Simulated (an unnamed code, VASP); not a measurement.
# NbAgTe2Br3 in VASP and in the unnamed code

```
Nb Ag Te Br
1.0
     5.85448    0.00000    0.00000
    -2.92724    5.07013    0.00000
     0.00000    0.00000    6.05131
Nb Ag Te Br
1 1 2 3
Direct
  0.00000 0.00000 0.00000
  0.00000 0.00000 0.50000
  0.33333 0.66667 0.49864
  0.66667 0.33333 0.50136
  0.50000 0.00000 0.00000
  0.00000 0.50000 0.00000
  0.50000 0.50000 0.00000
```

Alike in both runs: functional PBE; k mesh 3 × 3 × 2; occupations gaussian, width 0.15 eV; no spin polarisation.

The unnamed code relaxed the structure, and its values are those at the end. VASP's run is a single point on that final structure, the one shown.

```csv
,VASP,unnamed code
version,VASP 6.6.1,unnamed code
potentials or method,"VASP PAW PBE potentials, release 64 (Nb_sv, Ag, Te, Br)","scalar-relativistic, plane waves, PAW"
plane-wave cutoff (eV),520,420
valence electrons in the cell,57,85
```

```csv
,VASP,unnamed code,unnamed code less VASP
gap on the k mesh at the Fermi level (eV),none,none,-
pressure (GPa),0.2,0.2,+0.03
rms of the force components (eV/Å),0.007,0.007,0.0000
```

A gap of «none» marks a metal or a gap that the smearing closes. VASP's potentials hold 57 valence electrons a cell and the unnamed code's 85, so a difference there can come from the potentials and not from the codes.

The k mesh is coarse, so the values compare programs but aren't converged. Neither program's run includes spin-orbit coupling.

Cost of the runs:

|  | VASP | unnamed code |
| --- | --- | --- |
| wall time | not given | 53 s |
| run on | 1 core | 1 thread |
| processor | Intel Xeon Platinum 8488C (Sapphire Rapids) | Arm Neoverse V2 |
| launch command | `mpirun -np 1 vasp_std > vasp.out` | `dft run input.yaml --threads 1 --pin off --max-ram 2560MiB --backend cpu --events-out ev --progress --plain --runs-dir out` |

Each time is that of a single run on a host shared with other jobs, which can slow it. The unnamed code's time covers its whole relaxation, of 12 steps. The unnamed code was a development build.
